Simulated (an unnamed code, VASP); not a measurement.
# Two plane-wave programs on Be

```
CELL_PARAMETERS angstrom
0.00000 1.57306 1.57306
1.57306 0.00000 1.57306
1.57306 1.57306 0.00000
ATOMIC_POSITIONS crystal
Be 0.50000 0.50000 0.50000
```

Change from the starting cell: the structure that the rattled black phosphorus type (Cmce, No. 64) fell into.

Alike in both runs: functional PBEsol; k mesh 20 × 20 × 20; occupations gaussian, width 0.02 eV; no spin polarisation.

The unnamed code relaxed the structure, and its values are those at the end. VASP's run is a single point on that final structure, the one shown.

|  | VASP | unnamed code |
| --- | --- | --- |
| version | VASP 6.6.1 | unnamed code |
| potentials or method | VASP PAW PBE potentials, release 64 (Be) | scalar-relativistic, plane waves, PAW |
| plane-wave cutoff (eV) | 600 | 420 |
| valence electrons in the cell | 2 | 2 |

The unnamed code gave:

| Item | Value |
| --- | --- |
| gap on the k mesh at the Fermi level (eV) | none |
| pressure (GPa) | 0.0 |

Task: What did VASP give for the same quantities?

Result: gap on the k mesh at the Fermi level (eV): none; pressure (GPa): 0.4.

VASP's potentials were made for PBE, not for PBEsol. A gap of «none» marks a metal or a gap that the smearing closes. With one functional, cell and mesh, what is left measures potentials, basis and numerics.
